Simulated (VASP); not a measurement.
# TePt2 (P6mm) in VASP: single point with PBE

Aim: the single point of TePt2 with PBE.

All numbers are computed with VASP 6.6.1; they aren't measurements. Logs are shortened: lines on timing, memory, paths and dates and some standing lists are left out, and cuts for length are marked.

**1. The cell of the first run**

Symmetry: P6mm, No. 183, hexagonal system. Conventional cell: a = 4.513 Å, b = 4.513 Å, c = 4.121 Å, α = 90.00°, β = 90.00°, γ = 120.00°. Within 3.7 Å of Te (site symmetry 6mm) lie 6 Pt at 2.81 Å. Pt (site symmetry 3m) has 3 Pt at 2.61 Å and 3 Te at 2.81 Å within 3.4 Å.

The cell was generated, and may not be a known phase.

**2. Single point, PBE**

Contents of INCAR:

```
SYSTEM = TePt2
PREC     = Accurate       ! precision mode
ENCUT    = 500            ! plane-wave cutoff, eV
EDIFF    = 1E-6           ! SCF threshold, eV
ISMEAR   = 0              ! smearing method
SIGMA    = 0.2            ! smearing width, eV
LREAL    = .FALSE.        ! projectors in reciprocal space
LASPH    = .TRUE.         ! aspherical terms in the spheres
NELM     = 120            ! most SCF steps
ALGO     = Normal         ! electronic algorithm
ISIF     = 2              ! what is computed and relaxed
LWAVE    = .FALSE.        ! write WAVECAR
LCHARG   = .FALSE.        ! write CHGCAR
GGA      = PE             ! functional
NBANDS   = 20             ! bands
GGA_COMPAT= .FALSE.
```

Contents of KPOINTS:

```
Automatic mesh
0
G
  6 6 4
  0 0 0
```

Contents of POSCAR:

```
TePt2
1.0
    4.5126037233      0.0000000032      0.0000000000
   -2.2563018644      3.9080294600      0.0000000000
    0.0000000000      0.0000000000      4.1206264882
Te Pt
1 2
Direct
    0.0000000000      0.0000000000      0.8819986419
    0.3333333333      0.6666666667      0.1382028691
    0.6666666667      0.3333333333      0.1382028691
```

Potentials or basis: VASP PAW PBE potentials, release 64 (Te, Pt).

Command:

```
$ cat potpaw_PBE.64/Te/POTCAR potpaw_PBE.64/Pt/POTCAR > POTCAR
$ mpirun -np 1 vasp_std > vasp.out
```

OUTCAR:

```text
SYSTEM = TePt2
   PREC = Accurate
   ENCUT = 500
   EDIFF = 1E-6
   ISMEAR = 0
   LREAL = .FALSE.
   LASPH = .TRUE.
   NELM = 120
   ISIF = 2
   GGA = PE

 ion  position               nearest neighbor table
   1  0.000  0.000  0.882-   2 2.81   3 2.81   2 2.81   3 2.81   3 2.81   2 2.81
   2  0.333  0.667  0.138-   3 2.61   3 2.61   3 2.61   1 2.81   1 2.81   1 2.81
   3  0.667  0.333  0.138-   2 2.61   2 2.61   2 2.61   1 2.81   1 2.81   1 2.81

  LATTYP: Found a hexagonal cell.
 ALAT       =     4.5126037233
 C/A-ratio  =     0.9131372354

  Lattice vectors:

 A1 = (   4.5126037233,   0.0000000032,   0.0000000000)
 A2 = (  -2.2563018644,   3.9080294600,   0.0000000000)
 A3 = (   0.0000000000,   0.0000000000,   4.1206264882)

Analysis of symmetry for initial positions (statically):
=====================================================================
 Subroutine PRICEL returns:
 Original cell was already a primitive cell.

 Routine SETGRP: Setting up the symmetry group for a
 hexagonal supercell.

 Subroutine GETGRP returns: Found 12 space group operations
 (whereof 12 operations were pure point group operations)
 out of a pool of 24 trial point group operations.

The static configuration has the point symmetry C_6v.

Analysis of symmetry for dynamics (positions and initial velocities):
=====================================================================
 Subroutine PRICEL returns:
 Original cell was already a primitive cell.

 Routine SETGRP: Setting up the symmetry group for a
 hexagonal supercell.

 Subroutine GETGRP returns: Found 12 space group operations
 (whereof 12 operations were pure point group operations)
 out of a pool of 24 trial point group operations.

The dynamic configuration has the point symmetry C_6v.

 Subroutine INISYM returns: Found 12 space group operations
 (whereof 12 operations are pure point group operations),
 and found     1 'primitive' translations

----------------------------------------------------------------------------------------

                                     Primitive cell

  volume of cell :      72.6688

  direct lattice vectors                    reciprocal lattice vectors
     4.512603723  0.000000003  0.000000000     0.221601554  0.127941717  0.000000000
    -2.256301864  3.908029460  0.000000000    -0.000000000  0.255883434  0.000000000
     0.000000000  0.000000000  4.120626488     0.000000000  0.000000000  0.242681544

  length of vectors
     4.512603723  4.512603723  4.120626488     0.255883434  0.255883434  0.242681544

  position of ions in fractional coordinates (direct lattice)
     0.000000000  0.000000000  0.881998642
     0.333333333  0.666666667  0.138202869
     0.666666667  0.333333333  0.138202869

  ion indices of the primitive-cell ions
   primitive index   ion index
                 1           1
                 2           2
                 3           3

----------------------------------------------------------------------------------------

 KPOINTS: Automatic mesh

Automatic generation of k-mesh.
 Grid dimensions read from file:
 generate k-points for:    6    6    4

 Generating k-lattice:

  Cartesian coordinates                     Fractional coordinates (reciprocal lattice)
     0.036933592  0.021323620  0.000000000     0.166666667 -0.000000000  0.000000000
    -0.000000000  0.042647239  0.000000000     0.000000000  0.166666667  0.000000000
     0.000000000  0.000000000  0.060670386     0.000000000  0.000000000  0.250000000

  Length of vectors
     0.042647239  0.042647239  0.060670386

  Shift w.r.t. Gamma in fractional coordinates (k-lattice)
     0.000000000  0.000000000  0.000000000

 Subroutine IBZKPT returns following result:
 ===========================================

 Found     21 irreducible k-points:

 Following reciprocal coordinates:
            Coordinates               Weight
  0.000000  0.000000  0.000000      1.000000
  0.166667  0.000000  0.000000      6.000000
  0.333333 -0.000000  0.000000      6.000000
  0.500000  0.000000  0.000000      3.000000
  0.166667  0.166667  0.000000      6.000000
  0.333333  0.166667  0.000000     12.000000
[... 13 lines left out ...]
  0.333333  0.166667  0.500000     12.000000
  0.333333  0.333333  0.500000      2.000000
   k-points           NKPTS =     21   k-points in BZ     NKDIM =     21   number of bands    NBANDS=     20
   number of dos      NEDOS =    301   number of ions     NIONS =      3
   total plane-waves  NPLWV =  38880
   dimension x,y,z NGX =    36 NGY =   36 NGZ =   30
   dimension x,y,z NGXF=    72 NGYF=   72 NGZF=   60
   ions per type =               1   2
   NGX,Y,Z   is equivalent  to a cutoff of  13.26, 13.26, 12.10 a.u.
   NGXF,Y,Z  is equivalent  to a cutoff of  26.53, 26.53, 24.21 a.u.
 SYSTEM =  TePt2
   PREC   = accura    normal or accurate (medium, high low for compatibility)
   ISTART =      0    job   : 0-new  1-cont  2-samecut
   ICHARG =      2    charge: 1-file 2-atom 10-const
   ISPIN  =      1    spin polarized calculation?
   LNONCOLLINEAR =      F non collinear calculations
   LSORBIT =      F    spin-orbit coupling
   LASPH  =      T    aspherical Exc in radial PAW
   ENCUT  =  500.0 eV  36.75 Ry    6.06 a.u.   8.23  8.23  7.51*2*pi/ulx,y,z
   NELM   =    120;   NELMIN=  2; NELMDL= -5     # of ELM steps
   EDIFF  = 0.1E-05   stopping-criterion for ELM
   LREAL  =      F    real-space projection
   EDIFFG = 0.1E-04   stopping-criterion for IOM
   NSW    =      0    number of steps for IOM
   IBRION =     -1    ionic relax: 0-MD 1-quasi-New 2-CG
   NFREE  =      0    steps in history (QN), initial steepest desc. (CG)
   ISIF   =      2    stress and relaxation
   ISYM   =      2    0-nonsym 1-usesym 2-fastsym
   POTIM  = 0.5000    time-step for ionic-motion
   TEBEG  =    0.0;   TEEND  =   0.0 temperature during run
   PSTRESS=    0.0 pullay stress
   NELECT =      26.0000    total number of electrons
   NUPDOWN=      -1.0000    fix difference up-down
   EMIN   =  10.00;   EMAX   =-10.00  energy-range for DOS
   EFERMI =   0.00;   METHOD = LEGACY
   ISMEAR =     0;   SIGMA  =   0.20  broadening in eV -4-tet -1-fermi 0-gaus
   EFERMI_NEDOS =   21; number of points for ismear=-14 and -15
   IALGO  =     38    algorithm
   IMIX   =      4    mixing-type and parameters
     AMIX     =   0.40;   BMIX     =  1.00
     AMIX_MAG =   1.60;   BMIX_MAG =  1.00
  volume/ion in A,a.u.               =      24.22       163.46
  Fermi-wavevector in a.u.,A,eV,Ry     =   1.162206  2.196251 18.377706  1.350723
  Thomas-Fermi vector in A             =   2.298770
   LORBIT       =      0    0 simple, 1 ext, 2 COOP (PROOUT), +10 PAW based schemes
   GGA     = PE    functional components
   LHFCALC =     F    Hartree Fock is set to
   AEXX    =    0.0000 exact exchange contribution
   IVDW    =     0    specifies the selected vdW correction
   LEPSILON=     F    determine dielectric tensor
   LRPA    =     F    only Hartree local field effects (RPA)
 non-spin polarized calculation
 Gauss-broadening in eV      SIGMA  =   0.20
  energy-cutoff  :      500.00
  volume of cell :       72.67
 maximum number of plane-waves:      1872
 NGX is ok and might be reduce to    36

 number of electron      26.0000002 magnetization

 Free energy of the ion-electron system (eV)
  ---------------------------------------------------
  ext. energy  EPLUGINS =         0.00000000
  ---------------------------------------------------
  free energy    TOTEN  =       -14.48483273 eV

  energy without entropy =      -14.41412415  energy(sigma->0) =      -14.44947844

 E-fermi :   6.5770     XC(G=0): -10.4516

 val. band max:        6.5767178785   @ k =   0.3333   0.1667   0.5000
 cond. band min:       6.6293997415   @ k =   0.3333  -0.0000   0.0000
 fundamental gap:      0.0526818631
 Fermi energy:         6.5769577610

 k-point     1 :       0.0000    0.0000    0.0000
  band No.  band energies     occupation
      1      -6.0663      2.00000
      2       1.3768      2.00000
      3       1.3768      2.00000
      4       1.9053      2.00000
      5       3.2269      2.00000
      6       3.2269      2.00000
[... 12 lines left out ...]
     19      12.9476      0.00000
     20      18.3300      0.00000

 k-point     2 :       0.1667    0.0000    0.0000
  band No.  band energies     occupation
      1      -5.8965      2.00000
      2       0.5392      2.00000
      3       1.4000      2.00000
      4       2.3518      2.00000
      5       3.0432      2.00000
      6       3.0972      2.00000
[... 12 lines left out ...]
     19      14.9689      0.00000
     20      16.7041      0.00000

 k-point     3 :       0.3333   -0.0000    0.0000
  band No.  band energies     occupation
      1      -5.5394      2.00000
      2      -0.1125      2.00000
      3       1.4319      2.00000
      4       2.1405      2.00000
      5       2.8061      2.00000
      6       3.1090      2.00000
[... 12 lines left out ...]
     19      14.9141      0.00000
     20      15.7063      0.00000

 k-point     4 :       0.5000    0.0000    0.0000
  band No.  band energies     occupation
      1      -5.3542      2.00000
      2      -0.1773      2.00000
      3       1.4412      2.00000
      4       1.5684      2.00000
      5       2.6765      2.00000
      6       3.5833      2.00000
[... 12 lines left out ...]
     19      14.6757      0.00000
     20      16.4837      0.00000

 k-point     5 :       0.1667    0.1667    0.0000
  band No.  band energies     occupation
      1      -5.6350      2.00000
      2      -0.0051      2.00000
      3       1.5824      2.00000
      4       2.4205      2.00000
      5       2.6756      2.00000
      6       2.9804      2.00000
[... 12 lines left out ...]
     19      15.7221      0.00000
     20      16.2787      0.00000
[... 284 lines left out ...]
      6       2.5950      2.00000
[... 12 lines left out ...]
     19      14.9275      0.00000
     20      18.0104      0.00000

 k-point    19 :       0.1667    0.1667    0.5000
  band No.  band energies     occupation
      1      -5.3068      2.00000
      2       0.1619      2.00000
      3       1.5403      2.00000
      4       1.6039      2.00000
      5       2.6229      2.00000
      6       2.8427      2.00000
[... 12 lines left out ...]
     19      14.2529      0.00000
     20      15.9493      0.00000

 k-point    20 :       0.3333    0.1667    0.5000
  band No.  band energies     occupation
      1      -5.1045      2.00000
      2       0.3552      2.00000
      3       1.3069      2.00000
      4       1.7215      2.00000
      5       2.1540      2.00000
      6       3.1370      2.00000
[... 12 lines left out ...]
     19      14.6245      0.00000
     20      17.3417      0.00000

 k-point    21 :       0.3333    0.3333    0.5000
  band No.  band energies     occupation
      1      -5.0619      2.00000
      2       1.1177      2.00000
      3       1.1177      2.00000
      4       1.1976      2.00000
      5       2.6116      2.00000
      6       2.6116      2.00000
[... 12 lines left out ...]
     19      14.4668      0.00000
     20      17.9916      0.00000

------------------------ aborting loop because EDIFF is reached ----------------------------------------

  FORCE on cell =-STRESS in cart. coord.  units (eV):
  Direction    XX          YY          ZZ          XY          YZ          ZX
  --------------------------------------------------------------------------------------
  -------------------------------------------------------------------------------------
  Total       -0.3775055     -0.3775055     -0.0608818     -0.0000000      0.0000000     -0.0000000
  in kB       -8.3231087     -8.3231087     -1.3423002     -0.0000000      0.0000000     -0.0000000
  external PRESSURE =      -5.9961725 kB  Pullay stress =       0.0000000 kB

 VOLUME and BASIS-vectors are now :
 -----------------------------------------------------------------------------
  energy-cutoff  :      500.00
  volume of cell :       72.67
      direct lattice vectors                 reciprocal lattice vectors
     4.512603723  0.000000003  0.000000000     0.221601554  0.127941717  0.000000000
    -2.256301864  3.908029460  0.000000000    -0.000000000  0.255883434  0.000000000
     0.000000000  0.000000000  4.120626488     0.000000000  0.000000000  0.242681544

 POSITION                                       TOTAL-FORCE (eV/Angst)
 -----------------------------------------------------------------------------------
      0.00000      0.00000      3.63439         0.000000     -0.000000     -0.008923
     -0.00000      2.60535      0.56948         0.000000     -0.000000      0.004461
      2.25630      1.30268      0.56948        -0.000000      0.000000      0.004461
 -----------------------------------------------------------------------------------
    total drift:                                0.000000      0.000000      0.001710

  FREE ENERGIE OF THE ION-ELECTRON SYSTEM (eV)
  ---------------------------------------------------
  free  energy   TOTEN  =       -14.4848327327 eV

  energy  without entropy=      -14.4141241525  energy(sigma->0) =      -14.44947844
```

Run time: 23 s. Hardware: 1 thread of Intel Xeon 8481C, shared host; peak memory 0.2 GiB.

Results:

- Free energy: -14.4848 eV
- Pressure: -0.6 GPa
- Largest force: 0.009 eV/Å
- Band gap on the k mesh: zero (bands 13 and 14 overlap by 1.16 eV)

Forces in eV/Å, atoms in the order of the input:
```
Te   0.000  0.000 -0.009
Pt   0.000  0.000  0.004
Pt   0.000  0.000  0.004
```

Caveat: the k points lie up to 0.38 Å⁻¹ apart, too coarse for converged energies and pressures of a metal; spin-orbit coupling is left out, which moves the levels of the heavy elements.

The gap in the log of VASP goes by the Fermi energy; the results here count the filled bands.